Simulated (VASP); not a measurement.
# BiTe (I4/mmm) in VASP: single point with PBE

Aim: the single point of BiTe with PBE.

All numbers are computed with VASP 6.6.1; they aren't measurements. Logs are shortened: lines on timing, memory, paths and dates and some standing lists are left out, and cuts for length are marked.

## (1) The cell of the first run

The structure is tetragonal, space group I4/mmm (No. 139). Conventional cell: a = 4.712 Å, b = 4.712 Å, c = 6.373 Å, α = 90.00°, β = 90.00°, γ = 90.00°. Within 4.2 Å of Bi (site symmetry 4/mmm) lie 6 Te at 3.19 to 3.33 Å. Te (site symmetry 4/mmm) has 6 Bi at 3.19 to 3.33 Å within 4.2 Å.

## (2) Single point, PBE (strain +0.030 along x and y, -0.015 along z)

Contents of INCAR:

```
PREC = Accurate ; ENCUT = 520
EDIFF = 1E-6 ; ISMEAR = 0
SIGMA = 0.15 ; LREAL = False
LASPH = True ; NELM = 80
ALGO = Normal ; ISIF = 2
LWAVE = False ; LCHARG = False
GGA = PE ; NBANDS = 18
```

Contents of KPOINTS:

```
Automatic mesh
0
Gamma
  14 14 14
```

Contents of POSCAR:

```
BiTe
1.0
    0.0000000000      3.3320500000      3.1864750000
    3.3320500000      0.0000000000      3.1864750000
    3.3320500000      3.3320500000      0.0000000000
Bi Te
1 1
Direct
    0.0000000000      0.0000000000      0.0000000000
    0.5000000000      0.5000000000      0.5000000000
```

Potentials or basis: VASP PAW PBE potentials, release 64 (Bi_d, Te).

Launch:

```sh
> cat potpaw_PBE.64/Bi_d/POTCAR potpaw_PBE.64/Te/POTCAR > POTCAR
> mpirun -np 1 vasp_std > vasp.out
```

OUTCAR:

```text
PREC = Accurate
   ENCUT = 520
   EDIFF = 1E-6
   ISMEAR = 0
   LREAL = False
   LASPH = True
   NELM = 80
   ISIF = 2
   GGA = PE

 ion  position               nearest neighbor table
   1  0.000  0.000  0.000-   2 3.19   2 3.19   2 3.33   2 3.33   2 3.33   2 3.33
   2  0.500  0.500  0.500-   1 3.19   1 3.19   1 3.33   1 3.33   1 3.33   1 3.33

  LATTYP: Found a body centered tetragonal cell.
 ALAT       =     4.7122303005
 C/A-ratio  =     1.3524275329

  Lattice vectors:

 A1 = (   0.0000000000,  -3.3320500000,  -3.1864750000)
 A2 = (   0.0000000000,   3.3320500000,  -3.1864750000)
 A3 = (   3.3320500000,   0.0000000000,   3.1864750000)

Analysis of symmetry for initial positions (statically):
=====================================================================
 Subroutine PRICEL returns:
 Original cell was already a primitive cell.

 Routine SETGRP: Setting up the symmetry group for a
 body centered tetragonal supercell.

 Subroutine GETGRP returns: Found 16 space group operations
 (whereof 16 operations were pure point group operations)
 out of a pool of 16 trial point group operations.

The static configuration has the point symmetry D_4h.

Analysis of symmetry for dynamics (positions and initial velocities):
=====================================================================
 Subroutine PRICEL returns:
 Original cell was already a primitive cell.

 Routine SETGRP: Setting up the symmetry group for a
 body centered tetragonal supercell.

 Subroutine GETGRP returns: Found 16 space group operations
 (whereof 16 operations were pure point group operations)
 out of a pool of 16 trial point group operations.

The dynamic configuration has the point symmetry D_4h.

 Subroutine INISYM returns: Found 16 space group operations
 (whereof 16 operations are pure point group operations),
 and found     1 'primitive' translations

----------------------------------------------------------------------------------------

                                     Primitive cell

  volume of cell :      70.7560

  direct lattice vectors                    reciprocal lattice vectors
     0.000000000  3.332050000  3.186475000    -0.150057772  0.150057772  0.156913203
     3.332050000  0.000000000  3.186475000     0.150057772 -0.150057772  0.156913203
     3.332050000  3.332050000  0.000000000     0.150057772  0.150057772 -0.156913203

  length of vectors
     4.610442509  4.610442509  4.712230301     0.263925034  0.263925034  0.263925034

  position of ions in fractional coordinates (direct lattice)
     0.000000000  0.000000000  0.000000000
     0.500000000  0.500000000  0.500000000

  ion indices of the primitive-cell ions
   primitive index   ion index
                 1           1
                 2           2

----------------------------------------------------------------------------------------

 KPOINTS: Automatic mesh

Automatic generation of k-mesh.
 Grid dimensions read from file:
 generate k-points for:   14   14   14

 Generating k-lattice:

  Cartesian coordinates                     Fractional coordinates (reciprocal lattice)
    -0.010718412  0.010718412  0.011208086     0.071428571 -0.000000000  0.000000000
     0.010718412 -0.010718412  0.011208086    -0.000000000  0.071428571  0.000000000
     0.010718412  0.010718412 -0.011208086     0.000000000  0.000000000  0.071428571

  Length of vectors
     0.018851788  0.018851788  0.018851788

  Shift w.r.t. Gamma in fractional coordinates (k-lattice)
     0.000000000  0.000000000  0.000000000

 Subroutine IBZKPT returns following result:
 ===========================================

 Found    244 irreducible k-points:

 Following reciprocal coordinates:
            Coordinates               Weight
  0.000000  0.000000  0.000000      1.000000
  0.071429 -0.000000  0.000000      8.000000
  0.142857 -0.000000  0.000000      8.000000
  0.214286 -0.000000  0.000000      8.000000
  0.285714 -0.000000  0.000000      8.000000
  0.357143 -0.000000  0.000000      8.000000
[... 16 lines left out ...]
  0.214286  0.142857  0.000000      8.000000
  0.285714  0.142857  0.000000      8.000000
 [... further k-points ...]
   k-points           NKPTS =    244   k-points in BZ     NKDIM =    244   number of bands    NBANDS=     18
   number of dos      NEDOS =    301   number of ions     NIONS =      2
   total plane-waves  NPLWV =  46656
   dimension x,y,z NGX =    36 NGY =   36 NGZ =   36
   dimension x,y,z NGXF=    72 NGYF=   72 NGZF=   72
   ions per type =               1   1
   NGX,Y,Z   is equivalent  to a cutoff of  12.98, 12.98, 12.70 a.u.
   NGXF,Y,Z  is equivalent  to a cutoff of  25.96, 25.96, 25.40 a.u.
 SYSTEM =  unknown system
   PREC   = accura    normal or accurate (medium, high low for compatibility)
   ISTART =      0    job   : 0-new  1-cont  2-samecut
   ICHARG =      2    charge: 1-file 2-atom 10-const
   ISPIN  =      1    spin polarized calculation?
   LNONCOLLINEAR =      F non collinear calculations
   LSORBIT =      F    spin-orbit coupling
   LASPH  =      T    aspherical Exc in radial PAW
   ENCUT  =  520.0 eV  38.22 Ry    6.18 a.u.   8.57  8.57  8.76*2*pi/ulx,y,z
   NELM   =     80;   NELMIN=  2; NELMDL= -5     # of ELM steps
   EDIFF  = 0.1E-05   stopping-criterion for ELM
   LREAL  =      F    real-space projection
   EDIFFG = 0.1E-04   stopping-criterion for IOM
   NSW    =      0    number of steps for IOM
   IBRION =     -1    ionic relax: 0-MD 1-quasi-New 2-CG
   NFREE  =      0    steps in history (QN), initial steepest desc. (CG)
   ISIF   =      2    stress and relaxation
   ISYM   =      2    0-nonsym 1-usesym 2-fastsym
   POTIM  = 0.5000    time-step for ionic-motion
   TEBEG  =    0.0;   TEEND  =   0.0 temperature during run
   PSTRESS=    0.0 pullay stress
   NELECT =      21.0000    total number of electrons
   NUPDOWN=      -1.0000    fix difference up-down
   EMIN   =  10.00;   EMAX   =-10.00  energy-range for DOS
   EFERMI =   0.00;   METHOD = LEGACY
   ISMEAR =     0;   SIGMA  =   0.15  broadening in eV -4-tet -1-fermi 0-gaus
   EFERMI_NEDOS =   21; number of points for ismear=-14 and -15
   IALGO  =     38    algorithm
   IMIX   =      4    mixing-type and parameters
     AMIX     =   0.40;   BMIX     =  1.00
     AMIX_MAG =   1.60;   BMIX_MAG =  1.00
  volume/ion in A,a.u.               =      35.38       238.74
  Fermi-wavevector in a.u.,A,eV,Ry     =   1.092010  2.063600 16.224765  1.192487
  Thomas-Fermi vector in A             =   2.228267
   LORBIT       =      0    0 simple, 1 ext, 2 COOP (PROOUT), +10 PAW based schemes
   GGA     = PE    functional components
   LHFCALC =     F    Hartree Fock is set to
   AEXX    =    0.0000 exact exchange contribution
   IVDW    =     0    specifies the selected vdW correction
   LEPSILON=     F    determine dielectric tensor
   LRPA    =     F    only Hartree local field effects (RPA)
 non-spin polarized calculation
 Gauss-broadening in eV      SIGMA  =   0.15
  energy-cutoff  :      520.00
  volume of cell :       70.76
 maximum number of plane-waves:      1932
   NGX = 17   NGY = 17   NGZ = 17

 number of electron      20.9999998 magnetization

 Free energy of the ion-electron system (eV)
  ---------------------------------------------------
  ext. energy  EPLUGINS =         0.00000000
  ---------------------------------------------------
  free energy    TOTEN  =        -7.15225921 eV

  energy without entropy =       -7.13461512  energy(sigma->0) =       -7.14343716

 E-fermi :   6.1290     XC(G=0):  -9.2368

 val. band max:        6.1245810516   @ k =  -0.1429   0.0000   0.1429
 cond. band min:       6.1340132207   @ k =   0.5000  -0.0000   0.0714
 fundamental gap:      0.0094321691
 Fermi energy:         6.1290236567

 k-point     1 :       0.0000    0.0000    0.0000
  band No.  band energies     occupation
      1     -17.0299      2.00000
      2     -17.0208      2.00000
      3     -17.0208      2.00000
      4     -17.0022      2.00000
      5     -17.0018      2.00000
      6      -7.1180      2.00000
[... 10 lines left out ...]
     17      11.8002      0.00000
     18      12.4750      0.00000

 k-point     2 :       0.0714   -0.0000    0.0000
  band No.  band energies     occupation
      1     -17.0301      2.00000
      2     -17.0207      2.00000
      3     -17.0206      2.00000
      4     -17.0022      2.00000
      5     -17.0016      2.00000
      6      -7.0750      2.00000
[... 10 lines left out ...]
     17      12.0941      0.00000
     18      12.7170      0.00000

 k-point     3 :       0.1429   -0.0000    0.0000
  band No.  band energies     occupation
      1     -17.0305      2.00000
      2     -17.0202      2.00000
      3     -17.0200      2.00000
      4     -17.0023      2.00000
      5     -17.0013      2.00000
      6      -6.9465      2.00000
[... 10 lines left out ...]
     17      12.8343      0.00000
     18      13.3629      0.00000

 k-point     4 :       0.2143   -0.0000    0.0000
  band No.  band energies     occupation
      1     -17.0313      2.00000
      2     -17.0196      2.00000
      3     -17.0192      2.00000
      4     -17.0023      2.00000
      5     -17.0008      2.00000
      6      -6.7345      2.00000
[... 10 lines left out ...]
     17      13.7978      0.00000
     18      14.2723      0.00000

 k-point     5 :       0.2857   -0.0000    0.0000
  band No.  band energies     occupation
      1     -17.0322      2.00000
      2     -17.0188      2.00000
      3     -17.0185      2.00000
      4     -17.0022      2.00000
      5     -17.0002      2.00000
      6      -6.4428      2.00000
[... 10 lines left out ...]
     17      14.7633      0.00000
     18      15.3379      0.00000

 k-point     6 :       0.3571   -0.0000    0.0000
  band No.  band energies     occupation
      1     -17.0330      2.00000
      2     -17.0181      2.00000
      3     -17.0179      2.00000
      4     -17.0020      2.00000
      5     -16.9997      2.00000
      6      -6.0773      2.00000
[... 10 lines left out ...]
     17      15.1530      0.00000
     18      16.4025      0.00000

 k-point     7 :       0.4286   -0.0000    0.0000
  band No.  band energies     occupation
      1     -17.0335      2.00000
      2     -17.0177      2.00000
      3     -17.0176      2.00000
      4     -17.0017      2.00000
      5     -16.9993      2.00000
      6      -5.6502      2.00000
[... 10 lines left out ...]
     17      14.5386      0.00000
     18      15.8906      0.00000

 k-point     8 :       0.5000   -0.0000    0.0000
  band No.  band energies     occupation
      1     -17.0338      2.00000
      2     -17.0176      2.00000
      3     -17.0175      2.00000
      4     -17.0016      2.00000
      5     -16.9992      2.00000
      6      -5.2787      2.00000
[... 10 lines left out ...]
     17      14.4160      0.00000
     18      15.2146      0.00000
[... 229 lines left out ...]
     17      14.4378      0.00000
     18      14.8297      0.00000

 k-point    20 :      -0.1429    0.0714    0.0000
  band No.  band energies     occupation
      1     -17.0305      2.00000
      2     -17.0202      2.00000
      3     -17.0197      2.00000
      4     -17.0028      2.00000
      5     -17.0006      2.00000
      6      -6.8630      2.00000
[... 10 lines left out ...]
     17      13.5363      0.00000
     18      13.9161      0.00000

 k-point    21 :      -0.0714    0.0714    0.0000
  band No.  band energies     occupation
      1     -17.0301      2.00000
      2     -17.0206      2.00000
      3     -17.0203      2.00000
      4     -17.0025      2.00000
      5     -17.0012      2.00000
      6      -7.0111      2.00000
[... 10 lines left out ...]
     17      12.7209      0.00000
     18      13.3053      0.00000

 k-point    22 :       0.1429    0.1429    0.0000
  band No.  band energies     occupation
      1     -17.0319      2.00000
      2     -17.0191      2.00000
      3     -17.0191      2.00000
      4     -17.0023      2.00000
      5     -17.0013      2.00000
      6      -6.8619      2.00000
[... 10 lines left out ...]
     17      12.0991      0.00000
     18      12.7062      0.00000

 k-point    23 :       0.2143    0.1429    0.0000
  band No.  band energies     occupation
      1     -17.0329      2.00000
      2     -17.0183      2.00000
      3     -17.0183      2.00000
      4     -17.0025      2.00000
      5     -17.0010      2.00000
      6      -6.6948      2.00000
[... 10 lines left out ...]
     17      12.5345      0.00000
     18      13.0681      0.00000

 k-point    24 :       0.2857    0.1429    0.0000
  band No.  band energies     occupation
      1     -17.0340      2.00000
      2     -17.0174      2.00000
      3     -17.0174      2.00000
      4     -17.0023      2.00000
      5     -17.0007      2.00000
      6      -6.4478      2.00000
[... 10 lines left out ...]
     17      13.3475      0.00000
     18      13.8268      0.00000

 [... further k-points ...]

------------------------ aborting loop because EDIFF is reached ----------------------------------------

  FORCE on cell =-STRESS in cart. coord.  units (eV):
  Direction    XX          YY          ZZ          XY          YZ          ZX
  --------------------------------------------------------------------------------------
  -------------------------------------------------------------------------------------
  Total       -0.9996664     -0.9996664      0.5005338      0.0000000     -0.0000000      0.0000000
  in kB      -22.6361285    -22.6361285     11.3339293      0.0000000     -0.0000000      0.0000000
  external PRESSURE =     -11.3127759 kB  Pullay stress =       0.0000000 kB

 VOLUME and BASIS-vectors are now :
 -----------------------------------------------------------------------------
  energy-cutoff  :      520.00
  volume of cell :       70.76
      direct lattice vectors                 reciprocal lattice vectors
     0.000000000  3.332050000  3.186475000    -0.150057772  0.150057772  0.156913203
     3.332050000  0.000000000  3.186475000     0.150057772 -0.150057772  0.156913203
     3.332050000  3.332050000  0.000000000     0.150057772  0.150057772 -0.156913203

 POSITION                                       TOTAL-FORCE (eV/Angst)
 -----------------------------------------------------------------------------------
      0.00000      0.00000      0.00000         0.000000      0.000000     -0.000000
      3.33205      3.33205      3.18648         0.000000      0.000000      0.000000
 -----------------------------------------------------------------------------------
    total drift:                               -0.000000      0.000000      0.000000

  FREE ENERGIE OF THE ION-ELECTRON SYSTEM (eV)
  ---------------------------------------------------
  free  energy   TOTEN  =        -7.1522592102 eV

  energy  without entropy=       -7.1346151190  energy(sigma->0) =       -7.14343716
```

Run time: 2.9 min. Hardware: 1 thread of Intel Xeon 8481C, shared host; peak memory 0.44 GiB.

What came out:

```
Free energy            : -7.1523 eV
Pressure               : -1.1 GPa
Band gap on the k mesh : zero (an odd number of electrons rules out a gap without spin polarisation)
```

Levels at points of the mesh, in eV from the Fermi level:
```
           k point  band 6  band 7  band 8  band 9  band 10  band 11  band 12  band 13  band 14  band 15
(0.00, 0.00, 0.00)  -13.25   -8.28   -2.82   -2.24    -2.24     1.73     1.73     2.74     4.64     4.64
(0.50, 0.00, 0.00)  -11.41  -11.13   -1.87   -1.85    -1.54    -0.84    -0.62    -0.46     7.22     7.62
(0.50, 0.50, 0.00)  -11.32  -10.26   -5.49   -3.86    -3.86     2.35     3.29     3.29     5.09     8.56
(0.50, 0.00, 0.50)  -11.77   -9.79   -5.32   -4.08    -3.51     2.44     2.93     3.97     4.44     8.24
```

Caveat: the cell differs from its parent crystal (strain +0.030 along x and y, -0.015 along z); spin-orbit coupling is left out, which moves the levels of the heavy elements; an odd number of electrons without spin polarisation forces a metal; a magnetic or distorted state may lie lower.
